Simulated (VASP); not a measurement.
# TaF4 (P4/mmm) in VASP: notebook

TaF4 is run at these levels: PBE; tasks: relaxation of cell and atoms, single point.

All numbers are computed with VASP 6.6.1; they aren't measurements. Logs are shortened: lines on timing, memory, paths and dates and some standing lists are left out, and cuts for length are marked.

## 1. The cell of the first run

Symmetry: P4/mmm, No. 123, tetragonal system. The conventional cell has a = 3.552 Å, b = 3.552 Å, c = 6.230 Å, α = 90.00°, β = 90.00°, γ = 90.00°. Within 2.8 Å of Ta (site symmetry 4/mmm) lie 8 F at 2.11 Å. F (site symmetry 2mm) has 2 Ta at 2.11 Å and 5 F at 2.27 to 2.51 Å within 2.8 Å.

## 2. Relaxation of cell and atoms, PBE, collinear spin (atoms taken out)

File INCAR:

```
SYSTEM = TaF4
PREC = Accurate
ENCUT = 700
EDIFF = 1E-7
ISMEAR = 0
SIGMA = 0.1
LREAL = .FALSE.
LASPH = .TRUE.
NELM = 200
ALGO = Normal
ISIF = 3
LWAVE = .FALSE.
LCHARG = .FALSE.
ISPIN = 2
MAGMOM = 0.55 0 0 0 0
LORBIT = 11
LMAXMIX = 4
GGA = PE
IBRION = 2
NSW = 90
EDIFFG = -0.04
GGA_COMPAT = .FALSE.
NELMIN = 4
```

File KPOINTS:

```
regular mesh
0
G
  6 6 4
  0 0 0
```

File POSCAR:

```
TaF4
1.0
    3.5523879593      0.0000000000      0.0000000000
    0.0000000000      3.5523879593      0.0000000000
    0.0000000000      0.0000000000      6.2297971312
Ta F
1 4
Direct
    0.0000000000      0.0000000000      0.0000000000
    0.5000000000      0.0000000000      0.1823204100
    0.0000000000      0.5000000000      0.8176795900
    0.5000000000      0.0000000000      0.8176795900
    0.0000000000      0.5000000000      0.1823204100
```

Potentials or basis: VASP PAW PBE potentials, release 64 (Ta_sv_GW, F).

Started as:

```
cat potpaw_PBE.64/Ta_sv_GW/POTCAR potpaw_PBE.64/F/POTCAR > POTCAR
mpirun -np 1 vasp_std > vasp.out
```

OUTCAR:

```text
SYSTEM = TaF4
   PREC = Accurate
   ENCUT = 700
   EDIFF = 1E-7
   ISMEAR = 0
   LREAL = .FALSE.
   LASPH = .TRUE.
   NELM = 200
   ISIF = 3
   ISPIN = 2
   LORBIT = 11
   GGA = PE
   IBRION = 2
   NSW = 90
   EDIFFG = -0.04
   NELMIN = 4

 ion  position               nearest neighbor table
   1  0.000  0.000  0.000-   2 2.11   3 2.11   4 2.11   5 2.11   3 2.11   5 2.11   2 2.11   4 2.11

   2  0.500  0.000  0.182-   1 2.11   1 2.11
   3  0.000  0.500  0.818-   1 2.11   1 2.11
   4  0.500  0.000  0.818-   1 2.11   1 2.11
   5  0.000  0.500  0.182-   1 2.11   1 2.11

  LATTYP: Found a simple tetragonal cell.
 ALAT       =     3.5523879593
 C/A-ratio  =     1.7536927843

  Lattice vectors:

 A1 = (   3.5523879593,   0.0000000000,   0.0000000000)
 A2 = (   0.0000000000,   3.5523879593,   0.0000000000)
 A3 = (   0.0000000000,   0.0000000000,   6.2297971312)

Analysis of symmetry for initial positions (statically):
=====================================================================
 Subroutine PRICEL returns:
 Original cell was already a primitive cell.

 Routine SETGRP: Setting up the symmetry group for a
 simple tetragonal supercell.

 Subroutine GETGRP returns: Found 16 space group operations
 (whereof 16 operations were pure point group operations)
 out of a pool of 16 trial point group operations.

The static configuration has the point symmetry D_4h.

Analysis of symmetry for dynamics (positions and initial velocities):
=====================================================================
 Subroutine PRICEL returns:
 Original cell was already a primitive cell.

 Routine SETGRP: Setting up the symmetry group for a
 simple tetragonal supercell.

 Subroutine GETGRP returns: Found 16 space group operations
 (whereof 16 operations were pure point group operations)
 out of a pool of 16 trial point group operations.

The dynamic configuration has the point symmetry D_4h.

Analysis of structural, dynamic, and magnetic symmetry:
=====================================================================
 Subroutine PRICEL returns:
 Original cell was already a primitive cell.

 Routine SETGRP: Setting up the symmetry group for a
 simple tetragonal supercell.

 Subroutine GETGRP returns: Found 16 space group operations
 (whereof 16 operations were pure point group operations)
 out of a pool of 16 trial point group operations.

The overall configuration has the point symmetry D_4h.

 Subroutine INISYM returns: Found 16 space group operations
 (whereof 16 operations are pure point group operations),
 and found     1 'primitive' translations

----------------------------------------------------------------------------------------

                                     Primitive cell

  volume of cell :      78.6167

  direct lattice vectors                    reciprocal lattice vectors
     3.552387959  0.000000000  0.000000000     0.281500785  0.000000000  0.000000000
     0.000000000  3.552387959  0.000000000     0.000000000  0.281500785  0.000000000
     0.000000000  0.000000000  6.229797131     0.000000000  0.000000000  0.160518871

  length of vectors
     3.552387959  3.552387959  6.229797131     0.281500785  0.281500785  0.160518871

  position of ions in fractional coordinates (direct lattice)
     0.000000000  0.000000000  0.000000000
     0.500000000  0.000000000  0.182320410
     0.000000000  0.500000000  0.817679590
     0.500000000  0.000000000  0.817679590
     0.000000000  0.500000000  0.182320410

  ion indices of the primitive-cell ions
   primitive index   ion index
                 1           1
                 2           2
                 3           3
                 4           4
                 5           5

----------------------------------------------------------------------------------------
[... 28 lines left out ...]
  0.166667  0.000000  0.000000      4.000000
  0.333333  0.000000  0.000000      4.000000
  0.500000  0.000000  0.000000      2.000000
  0.166667  0.166667  0.000000      4.000000
  0.333333  0.166667  0.000000      8.000000
[... 16 lines left out ...]
  0.333333  0.000000  0.500000      4.000000
  0.500000  0.000000  0.500000      2.000000
 [... further k-points ...]
   k-points           NKPTS =     30   k-points in BZ     NKDIM =     30   number of bands    NBANDS=     24
   number of dos      NEDOS =    301   number of ions     NIONS =      5
   total plane-waves  NPLWV =  55296
   dimension x,y,z NGX =    32 NGY =   32 NGZ =   54
   dimension x,y,z NGXF=    64 NGYF=   64 NGZF=  108
   ions per type =               1   4
   NGX,Y,Z   is equivalent  to a cutoff of  14.98, 14.98, 14.41 a.u.
   NGXF,Y,Z  is equivalent  to a cutoff of  29.95, 29.95, 28.82 a.u.
 SYSTEM =  TaF4
   PREC   = accura    normal or accurate (medium, high low for compatibility)
   ISTART =      0    job   : 0-new  1-cont  2-samecut
   ICHARG =      2    charge: 1-file 2-atom 10-const
   ISPIN  =      2    spin polarized calculation?
   LNONCOLLINEAR =      F non collinear calculations
   LSORBIT =      F    spin-orbit coupling
   LASPH  =      T    aspherical Exc in radial PAW
   ENCUT  =  700.0 eV  51.45 Ry    7.17 a.u.   7.66  7.66 13.44*2*pi/ulx,y,z
   NELM   =    200;   NELMIN=  4; NELMDL= -5     # of ELM steps
   EDIFF  = 0.1E-06   stopping-criterion for ELM
   LREAL  =      F    real-space projection
   EDIFFG = -.4E-01   stopping-criterion for IOM
   NSW    =     90    number of steps for IOM
   IBRION =      2    ionic relax: 0-MD 1-quasi-New 2-CG
   NFREE  =      1    steps in history (QN), initial steepest desc. (CG)
   ISIF   =      3    stress and relaxation
   ISYM   =      2    0-nonsym 1-usesym 2-fastsym
   POTIM  = 0.5000    time-step for ionic-motion
   TEBEG  =    0.0;   TEEND  =   0.0 temperature during run
   PSTRESS=    0.0 pullay stress
   NELECT =      41.0000    total number of electrons
   NUPDOWN=      -1.0000    fix difference up-down
   EMIN   =  10.00;   EMAX   =-10.00  energy-range for DOS
   EFERMI =   0.00;   METHOD = LEGACY
   ISMEAR =     0;   SIGMA  =   0.10  broadening in eV -4-tet -1-fermi 0-gaus
   EFERMI_NEDOS =   21; number of points for ismear=-14 and -15
   IALGO  =     38    algorithm
   IMIX   =      4    mixing-type and parameters
     AMIX     =   0.40;   BMIX     =  1.00
     AMIX_MAG =   1.60;   BMIX_MAG =  1.00
  volume/ion in A,a.u.               =      15.72       106.11
  Fermi-wavevector in a.u.,A,eV,Ry     =   1.317745  2.490176 23.625845  1.736451
  Thomas-Fermi vector in A             =   2.447764
   LORBIT       =     11    0 simple, 1 ext, 2 COOP (PROOUT), +10 PAW based schemes
   GGA     = PE    functional components
   LHFCALC =     F    Hartree Fock is set to
   AEXX    =    0.0000 exact exchange contribution
   IVDW    =     0    specifies the selected vdW correction
   LEPSILON=     F    determine dielectric tensor
   LRPA    =     F    only Hartree local field effects (RPA)
 conjugate gradient relaxation of ions
 spin polarized calculation
 Gauss-broadening in eV      SIGMA  =   0.10
  energy-cutoff  :      700.00
  volume of cell :       78.62
 maximum number of plane-waves:      3339
 NGX is ok and might be reduce to    32

--------------------------------------- Ionic step        1  -------------------------------------------

 number of electron      40.9999992 magnetization       0.9999957

 Free energy of the ion-electron system (eV)
  ---------------------------------------------------
  ext. energy  EPLUGINS =         0.00000000
  ---------------------------------------------------
  free energy    TOTEN  =       -35.66687100 eV

  energy without entropy =      -35.65364316  energy(sigma->0) =      -35.66025708

------------------------ aborting loop because EDIFF is reached ----------------------------------------

  FORCE on cell =-STRESS in cart. coord.  units (eV):
  Direction    XX          YY          ZZ          XY          YZ          ZX
  --------------------------------------------------------------------------------------
  -------------------------------------------------------------------------------------
  Total       -0.0211750     -0.0211750     -0.4217029      0.0000000      0.0000000      0.0000000
  in kB       -0.4315390     -0.4315390     -8.5941405      0.0000000      0.0000000      0.0000000
  external PRESSURE =      -3.1524062 kB  Pullay stress =       0.0000000 kB
[... 98 lines left out ...]
  FREE ENERGIE OF THE ION-ELECTRON SYSTEM (eV)
  ---------------------------------------------------
  free  energy   TOTEN  =       -35.6675095285 eV

  energy  without entropy=      -35.6547193237  energy(sigma->0) =      -35.66111443

[... ionic steps 4 to 12 ...]

--------------------------------------- Ionic step       13  -------------------------------------------

 number of electron      40.9999999 magnetization       1.0000000

------------------------ aborting loop because EDIFF is reached ----------------------------------------
[... 73 lines left out ...]
--------------------------------------- Ionic step       15  -------------------------------------------

 number of electron      41.0000006 magnetization       1.0000000

 Free energy of the ion-electron system (eV)
  ---------------------------------------------------
  ext. energy  EPLUGINS =         0.00000000
  ---------------------------------------------------
  free energy    TOTEN  =       -35.68501572 eV

  energy without entropy =      -35.67210607  energy(sigma->0) =      -35.67856089

 E-fermi :   3.2162     XC(G=0):  -9.1292

 val. band max:        3.2091693220   @ k =   0.1667   0.0000   0.2500
 cond. band min:       3.2166167755   @ k =   0.1667   0.1667   0.0000
 fundamental gap:      0.0074474534
 Fermi energy:         3.2162345929

 spin component 1

 k-point     1 :       0.0000    0.0000    0.0000
  band No.  band energies     occupation
      1     -67.7886      1.00000
      2     -34.2609      1.00000
      3     -34.2609      1.00000
      4     -34.1754      1.00000
      5     -23.0452      1.00000
      6     -22.1589      1.00000
[... 637 lines left out ...]
     23       5.5509      0.00000
     24       6.8424      0.00000

 [... further k-points ...]

 spin component 2

 k-point     1 :       0.0000    0.0000    0.0000
  band No.  band energies     occupation
      1     -67.3721      1.00000
      2     -33.7784      1.00000
      3     -33.7784      1.00000
      4     -33.4210      1.00000
      5     -23.0302      1.00000
      6     -22.1508      1.00000
[... 671 lines left out ...]
  FREE ENERGIE OF THE ION-ELECTRON SYSTEM (eV)
  ---------------------------------------------------
  free  energy   TOTEN  =       -35.6850157226 eV

  energy  without entropy=      -35.6721060655  energy(sigma->0) =      -35.67856089

 reached required accuracy - stopping structural energy minimisation

 total charge

# of ion       s       p       d       f       tot
--------------------------------------------------
    1        2.883   6.063   1.975   0.159  11.080
    2        1.738   4.370   0.000   0.000   6.107
    3        1.738   4.370   0.000   0.000   6.107
    4        1.738   4.370   0.000   0.000   6.107
    5        1.738   4.370   0.000   0.000   6.107
--------------------------------------------------
tot          9.835  23.541   1.975   0.159  35.509

 magnetization (x)

# of ion       s       p       d       f       tot
--------------------------------------------------
    1        0.006   0.001   0.814   0.002   0.823
    2        0.000  -0.003   0.000   0.000  -0.003
    3        0.000  -0.003   0.000   0.000  -0.003
    4        0.000  -0.003   0.000   0.000  -0.003
    5        0.000  -0.003   0.000   0.000  -0.003
--------------------------------------------------
tot          0.007  -0.011   0.814   0.002   0.812
```

It took 18 min on 1 thread of Intel Xeon 6975P-C (Granite Rapids), shared host; peak memory 0.4 GiB.

What came out:

| Property | Result |
| --- | --- |
| Free energy | -35.6850 eV |
| Relaxed volume | 14.36 Å³/atom |
| Relaxed cell | a = 3.553 Å, b = 3.553 Å, c = 5.690 Å, α = 90.00°, β = 90.00°, γ = 90.00° |
| Space group after relaxing (to 0.1 Å) | P4/mmm (No. 123) |
| Energy gained by relaxing | 3.6 meV/atom |
| Ionic steps | 15 |
| Pressure after relaxing | 0.0 GPa |
| Band gap on the k mesh | zero (filled and empty bands overlap) |
| Net moment | 1.00 μB per cell |
| Site moments | Ta +0.82; F -0.00 μB |
| Valence electrons inside the program's atomic spheres | Ta 11.08; F 6.11 |

The path:
```csv
step,energy change (eV),largest force (eV/Å),pressure (GPa),volume (Å³)
1,0.0000,0.0292,-0.32,78.62
2,-0.0005,0.0843,0.29,78.26
3,-0.0006,0.0460,0.11,78.38
4,-0.0011,0.0480,-0.10,78.36
5,-0.0013,0.0497,-0.25,78.35
6,-0.0013,0.0537,-0.55,78.32
7,-0.0014,0.0511,-0.35,78.34
8,-0.0016,0.0505,-0.38,78.27
9,-0.0024,0.0483,-0.36,78.08
10,-0.0037,0.0444,-0.40,77.69
11,-0.0063,0.0392,-0.43,76.92
12,-0.0110,0.0373,-0.44,75.37
13,-0.0167,0.0669,-0.26,72.27
14,-0.0109,0.1423,0.54,70.79
15,-0.0181,0.0006,-0.04,71.82
```

Final structure:
```
Ta F
1.0
     3.55292    0.00000    0.00000
     0.00000    3.55292    0.00000
     0.00000    0.00000    5.68967
Ta F
1 4
Direct
  0.00000 0.00000 0.00000
  0.50000 0.00000 0.19927
  0.00000 0.50000 0.80073
  0.50000 0.00000 0.80073
  0.00000 0.50000 0.19927
```

Levels at points of the mesh, in eV from the Fermi level:
Spin up:
| k point | band 18 | band 19 | band 20 | band 21 | band 22 | band 23 | band 24 |
| --- | --- | --- | --- | --- | --- | --- | --- |
| (0.00, 0.00, 0.00) | -5.24 | -5.24 | -4.92 | -0.41 | -0.08 | 2.95 | 3.70 |
| (0.50, 0.00, 0.00) | -5.78 | -5.53 | -5.16 | -0.46 | 0.49 | 2.37 | 3.41 |
| (0.50, 0.50, 0.00) | -5.54 | -4.82 | -4.49 | -0.41 | 0.56 | 1.89 | 1.89 |
| (0.00, 0.00, 0.50) | -5.25 | -5.25 | -5.05 | -0.41 | -0.04 | 3.77 | 4.04 |
| (0.50, 0.00, 0.50) | -5.80 | -5.75 | -5.36 | -0.41 | 0.49 | 2.33 | 3.63 |
| (0.50, 0.50, 0.50) | -5.73 | -4.82 | -4.50 | -0.35 | 0.61 | 1.85 | 1.85 |
Spin down:
```csv
k point,band 17,band 18,band 19,band 20,band 21,band 22,band 23,band 24
"(0.00, 0.00, 0.00)",-5.50,-5.24,-5.24,-4.89,0.40,1.41,3.20,4.14
"(0.50, 0.00, 0.00)",-6.11,-5.79,-5.50,-5.14,0.95,1.20,2.78,3.94
"(0.50, 0.50, 0.00)",-5.50,-5.50,-4.83,-4.50,1.11,1.20,2.31,2.31
"(0.00, 0.00, 0.50)",-5.53,-5.26,-5.26,-5.03,0.40,1.45,4.20,4.39
"(0.50, 0.00, 0.50)",-6.14,-5.81,-5.72,-5.34,1.04,1.20,2.75,4.15
"(0.50, 0.50, 0.50)",-5.69,-5.69,-4.83,-4.51,1.20,1.25,2.27,2.27
```

Caveat: the cell differs from its parent crystal (atoms taken out); spin-orbit coupling is left out, which moves the levels of the heavy elements.

## 3. Single point, PBE, collinear spin

File INCAR:

```
SYSTEM = TaF4
PREC = Accurate
ENCUT = 520
EDIFF = 1E-7
ISMEAR = 0
SIGMA = 0.2
LREAL = .False.
LASPH = .True.
NELM = 150
ALGO = Normal
ISIF = 2
LWAVE = .False.
LCHARG = .False.
ISPIN = 2
MAGMOM = 0.55 0.55 0 0 0 0 0 0 0 0
LORBIT = 11
LMAXMIX = 4
GGA = PE
NBANDS = 54
```

File KPOINTS:

```
Automatic mesh
0
Gamma
  6 6 2
  0 0 0
```

File POSCAR:

```
TaF4
1.0
    3.5541739126      0.0000000000      0.0000000000
    0.0000000000      3.5541739126      0.0000000000
    0.0000000000      0.0000000000     12.3551183093
Ta F
2 8
Direct
    0.0000000000      0.0000000000      0.5000000000
    0.0000000000      0.0000000000      1.0000000000
    0.5000000000      0.0000000000      0.0917629077
    0.5000000000      0.0000000000      0.5917629077
    0.0000000000      0.5000000000      0.4082370923
    0.0000000000      0.5000000000      0.9082370923
    0.5000000000      0.0000000000      0.4082370923
    0.5000000000      0.0000000000      0.9082370923
    0.0000000000      0.5000000000      0.0917629077
    0.0000000000      0.5000000000      0.5917629077
```

Potentials or basis: VASP PAW PBE potentials, release 64 (Ta_pv, F).

Started as:

```
cat potpaw_PBE.64/Ta_pv/POTCAR potpaw_PBE.64/F/POTCAR > POTCAR
mpirun -np 1 vasp_std > vasp.out
```

It used 440 s of CPU time on 1 thread of Intel(R) Xeon(R) Processor (Emerald Rapids), on a shared host.

The run converged. Its results:

```yaml
Free_energy: -66.2312 eV
Pressure: 0.2 GPa
Largest_force: 0.052 eV/Å
Band_gap_on_the_k_mesh: zero (filled and empty bands overlap)
Net_moment: 2.00 μB per cell
Site_moments: Ta +0.84; F -0.00 μB
Valence_electrons_inside_the_program's_atomic_spheres: Ta 8.48; F 6.11
```

Forces in eV/Å, atoms in the order of the input:
```
Ta   0.000  0.000  0.000
Ta   0.000  0.000  0.000
F    0.000  0.000  0.052
F    0.000  0.000  0.052
F    0.000  0.000 -0.052
F    0.000  0.000 -0.052
F    0.000  0.000 -0.052
F    0.000  0.000 -0.052
F    0.000  0.000  0.052
F    0.000  0.000  0.052
```

Stress tensor (GPa, compression positive):
```
0.26 0.00 0.00
0.00 0.26 0.00
0.00 0.00 0.07
```

Levels at points of the mesh, in eV from the Fermi level:
Spin up:
```csv
k point,band 38,band 39,band 40,band 41,band 42,band 43
"(0.00, 0.00, 0.00)",-4.96,-0.46,-0.46,-0.10,-0.08,2.92
"(0.50, 0.00, 0.00)",-5.22,-0.48,-0.45,0.45,0.45,2.30
"(0.50, 0.50, 0.00)",-4.49,-0.42,-0.39,0.54,0.56,1.81
"(0.00, 0.00, 0.50)",-4.98,-0.46,-0.46,-0.09,-0.09,3.26
"(0.50, 0.00, 0.50)",-5.26,-0.47,-0.47,0.45,0.45,2.30
"(0.50, 0.50, 0.50)",-4.49,-0.41,-0.41,0.55,0.55,1.82
```
Spin down:
| k point | band 35 | band 36 | band 37 | band 38 | band 39 | band 40 | band 41 | band 42 |
| --- | --- | --- | --- | --- | --- | --- | --- | --- |
| (0.00, 0.00, 0.00) | -5.24 | -5.24 | -4.98 | -4.94 | 0.38 | 0.38 | 1.36 | 1.38 |
| (0.50, 0.00, 0.00) | -5.65 | -5.56 | -5.28 | -5.20 | 0.91 | 0.96 | 1.18 | 1.18 |
| (0.50, 0.50, 0.00) | -4.82 | -4.82 | -4.50 | -4.50 | 1.07 | 1.11 | 1.19 | 1.22 |
| (0.00, 0.00, 0.50) | -5.24 | -5.24 | -4.96 | -4.96 | 0.38 | 0.38 | 1.37 | 1.37 |
| (0.50, 0.00, 0.50) | -5.61 | -5.61 | -5.24 | -5.24 | 0.93 | 0.93 | 1.18 | 1.18 |
| (0.50, 0.50, 0.50) | -4.82 | -4.82 | -4.50 | -4.50 | 1.09 | 1.09 | 1.21 | 1.21 |

Caveat: spin-orbit coupling is left out, which moves the levels of the heavy elements.

[end of part 1 of 2]

The gap in the log of VASP goes by the Fermi energy; the results here count the filled bands.